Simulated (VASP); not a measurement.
# Co in VASP: further runs, part 2 of 2

VASP 6.6.1.

### 4 Single point, PBEsol

This run uses another cell than the first one: it holds 3 atoms, not 1.

The input, INCAR:

```
SYSTEM = Co
PREC = Accurate
ENCUT = 520
EDIFF = 1E-6
ISMEAR = 0
SIGMA = 0.1
LREAL = .FALSE.
LASPH = .TRUE.
NELM = 60
ALGO = Normal
ISIF = 2
LWAVE = .FALSE.
LCHARG = .TRUE.
GGA = PS
LELF = .TRUE.
LVHAR = .TRUE.
NBANDS = 20
```

The input, KPOINTS:

```
Automatic mesh
0
G
  6 6 6
  0 0 0
```

The input, POSCAR:

```
Co
1.0
    3.8470883069      0.0000000000      0.0000000000
   -1.9235441535      3.3316762044      0.0000000000
    0.0000000000      0.0000000000      2.3668861341
Co
3
Direct
    0.3333635528      0.0000000000      0.3333333333
    0.0000000000      0.3333635528      0.6666666667
    0.6666364472      0.6666364472      0.0000000000
```

Potentials or basis: VASP PAW PBE potentials, release 64 (Co).

On the command line:

```
cat potpaw_PBE.64/Co/POTCAR > POTCAR
mpirun -np 1 vasp_std > vasp.out
```

OUTCAR:

```text
SYSTEM = Co
   PREC = Accurate
   ENCUT = 520
   EDIFF = 1E-6
   ISMEAR = 0
   LREAL = .FALSE.
   LASPH = .TRUE.
   NELM = 60
   ISIF = 2
   GGA = PS

 ion  position               nearest neighbor table
   1  0.333  0.000  0.333-   3 2.36   3 2.36   2 2.36   2 2.36   3 2.36   2 2.36   2 2.72   2 2.72
                             3 2.72   3 2.72   2 2.72   3 2.72
   2  0.000  0.333  0.667-   3 2.36   3 2.36   1 2.36   1 2.36   3 2.36   1 2.36   1 2.72   1 2.72
                             3 2.72   3 2.72   1 2.72   3 2.72
   3  0.667  0.667  0.000-   2 2.36   1 2.36   2 2.36   1 2.36   1 2.36   2 2.36   2 2.72   1 2.72
                             2 2.72   1 2.72   1 2.72   2 2.72

  LATTYP: Found a hexagonal cell.
 ALAT       =     3.8470883069
 C/A-ratio  =     0.6152409161

  Lattice vectors:

 A1 = (   3.8470883069,   0.0000000000,   0.0000000000)
 A2 = (  -1.9235441535,   3.3316762044,   0.0000000000)
 A3 = (   0.0000000000,   0.0000000000,   2.3668861341)

Analysis of symmetry for initial positions (statically):
=====================================================================
 Subroutine PRICEL returns:
 Original cell was already a primitive cell.

 Routine SETGRP: Setting up the symmetry group for a
 hexagonal supercell.

 Subroutine GETGRP returns: Found  6 space group operations
 (whereof  2 operations were pure point group operations)
 out of a pool of 24 trial point group operations.

The static configuration has the point symmetry C_2 .
 The point group associated with its full space group is D_3 .

Analysis of symmetry for dynamics (positions and initial velocities):
=====================================================================
 Subroutine PRICEL returns:
 Original cell was already a primitive cell.

 Routine SETGRP: Setting up the symmetry group for a
 hexagonal supercell.

 Subroutine GETGRP returns: Found  6 space group operations
 (whereof  2 operations were pure point group operations)
 out of a pool of 24 trial point group operations.

The dynamic configuration has the point symmetry C_2 .
 The point group associated with its full space group is D_3 .
[... 115 lines left out ...]
   EFERMI =   0.00;   METHOD = LEGACY
   ISMEAR =     0;   SIGMA  =   0.10  broadening in eV -4-tet -1-fermi 0-gaus
   EFERMI_NEDOS =   21; number of points for ismear=-14 and -15
   IALGO  =     38    algorithm
   IMIX   =      4    mixing-type and parameters
     AMIX     =   0.40;   BMIX     =  1.00
     AMIX_MAG =   1.60;   BMIX_MAG =  1.00
  volume/ion in A,a.u.               =      10.11        68.24
  Fermi-wavevector in a.u.,A,eV,Ry     =   1.574727  2.975803 33.739259  2.479766
  Thomas-Fermi vector in A             =   2.675818
   LORBIT       =      0    0 simple, 1 ext, 2 COOP (PROOUT), +10 PAW based schemes
   GGA     = PS    functional components
   LHFCALC =     F    Hartree Fock is set to
   AEXX    =    0.0000 exact exchange contribution
   IVDW    =     0    specifies the selected vdW correction
   LEPSILON=     F    determine dielectric tensor
   LRPA    =     F    only Hartree local field effects (RPA)
 non-spin polarized calculation
 Gauss-broadening in eV      SIGMA  =   0.10
  energy-cutoff  :      520.00
  volume of cell :       30.34
 maximum number of plane-waves:       843
 NGX is ok and might be reduce to    30

 number of electron      26.9999973 magnetization

 Free energy of the ion-electron system (eV)
  ---------------------------------------------------
  ext. energy  EPLUGINS =         0.00000000
  ---------------------------------------------------
  free energy    TOTEN  =       -21.95057185 eV

  energy without entropy =      -21.88382001  energy(sigma->0) =      -21.91719593

 E-fermi :  10.9892     XC(G=0): -14.0106

 val. band max:       10.9874011610   @ k =   0.3333   0.0000   0.3333
 cond. band min:      10.9928611403   @ k =   0.1667   0.1667   0.3333
 fundamental gap:      0.0054599793
 Fermi energy:        10.9892188906

 k-point     1 :       0.0000    0.0000    0.0000
  band No.  band energies     occupation
      1       1.7392      2.00000
      2       7.4813      2.00000
      3       7.4813      2.00000
      4       8.0864      2.00000
      5       8.0864      2.00000
      6       8.0864      2.00000
[... 541 lines left out ...]
     19      19.6156      0.00000
     20      22.5541      0.00000

 [... further k-points ...]
[... 5 lines left out ...]
  --------------------------------------------------------------------------------------
  -------------------------------------------------------------------------------------
  Total       -0.1433960     -0.1433960     -0.1671069      0.0000000     -0.0000000      0.0000000
  in kB       -7.5731263     -7.5731263     -8.8253629      0.0000000     -0.0000000      0.0000000
  external PRESSURE =      -7.9905385 kB  Pullay stress =       0.0000000 kB

 VOLUME and BASIS-vectors are now :
 -----------------------------------------------------------------------------
  energy-cutoff  :      520.00
  volume of cell :       30.34
      direct lattice vectors                 reciprocal lattice vectors
     3.847088307  0.000000000  0.000000000     0.259936846  0.150074608  0.000000000
    -1.923544153  3.331676204  0.000000000     0.000000000  0.300149216  0.000000000
     0.000000000  0.000000000  2.366886134     0.000000000  0.000000000  0.422496032

 POSITION                                       TOTAL-FORCE (eV/Angst)
 -----------------------------------------------------------------------------------
      1.28248      0.00000      0.78896        -0.000949     -0.000000      0.000000
     -0.64124      1.11066      1.57792         0.000474     -0.000822      0.000000
      1.28230      2.22102      0.00000         0.000474      0.000822      0.000000
 -----------------------------------------------------------------------------------
    total drift:                                0.000000     -0.000000      0.000000

  FREE ENERGIE OF THE ION-ELECTRON SYSTEM (eV)
  ---------------------------------------------------
  free  energy   TOTEN  =       -21.9505718501 eV

  energy  without entropy=      -21.8838200129  energy(sigma->0) =      -21.91719593
```

OSZICAR:

```text
N       E                     dE             d eps       ncg     rms          rms(c)
DAV:   1     0.156169873165E+03    0.15617E+03   -0.12176E+04  1376   0.183E+03
DAV:   2    -0.194827164746E+02   -0.17565E+03   -0.16840E+03  1360   0.324E+02
DAV:   3    -0.258977687875E+02   -0.64151E+01   -0.60954E+01  1432   0.879E+01
DAV:   4    -0.259840139529E+02   -0.86245E-01   -0.86160E-01  1752   0.910E+00
DAV:   5    -0.259867089201E+02   -0.26950E-02   -0.26948E-02  1736   0.141E+00    0.198E+01
DAV:   6    -0.225005204710E+02    0.34862E+01   -0.25634E+01  1424   0.837E+01    0.550E+00
DAV:   7    -0.220132542939E+02    0.48727E+00   -0.28547E+00  1508   0.274E+01    0.263E+00
DAV:   8    -0.219584806760E+02    0.54774E-01   -0.39159E-02  1924   0.243E+00    0.803E-01
DAV:   9    -0.219511645793E+02    0.73161E-02   -0.20287E-03  1712   0.423E-01    0.184E-01
DAV:  10    -0.219505614727E+02    0.60311E-03   -0.29461E-04  1580   0.168E-01    0.535E-02
DAV:  11    -0.219505717053E+02   -0.10233E-04   -0.14714E-05  1560   0.341E-02    0.733E-03
DAV:  12    -0.219505718501E+02   -0.14472E-06   -0.10162E-06   968   0.119E-02
   1 F= -.21950572E+02 E0= -.21917196E+02  d E =-.667518E-01
```

Wall time 31 s (1 thread of Intel Xeon 8259CL, shared host); peak memory 0.15 GiB.

What came out:

* Free energy: -21.9506 eV
* Pressure: -0.8 GPa
* Band gap on the k mesh: zero (an odd number of electrons rules out a gap without spin polarisation)

Stress tensor (GPa, compression positive):
```
-0.76  0.00  0.00
 0.00 -0.76  0.00
 0.00  0.00 -0.88
```

Caveat: the k points lie up to 0.44 Å⁻¹ apart, too coarse for converged energies and pressures of a metal; the PAW data sets were made with another functional, which shifts forces and pressure a little; the run has no spin polarisation. Spin polarisation is off, so any magnetic state and its effect on volume and gap are missing.

### 5 Overview

| task | spin | cell | k mesh | cutoff (eV) | gap on the mesh (eV) | pressure (GPa) | moment (μB) |
| --- | --- | --- | --- | --- | --- | --- | --- |
| relaxation of cell and atoms | collinear, ferromagnetic start | relaxed from a = 2.429 Å, angles 109.5°, 1 atom, atomic positions A | 8 × 8 × 8 | 600 | none | -0.1 | 1.81 |
| single point | collinear, ferromagnetic start | a = 2.397 Å, angles 109.5°, 1 atom, atomic positions A | 28 × 28 × 28 | 520 | none | -1.0 | 1.72 |
| single point | off | a = 3.847, b = 3.847, c = 2.367 Å, angles 90.0, 90.0, 120.0°, 3 atoms, atomic positions B | 6 × 6 × 6 | 520 | none | -0.8 | - |

Alike in all rows: level PBEsol; potentials or basis VASP PAW PBE potentials, release 64 (Co); smearing gaussian 0.1 eV.

Caveats: some runs use coarse meshes; the PAW data sets were made with another functional, which shifts forces and pressure a little.

Absolute energies hang on the potentials; compare differences alone.
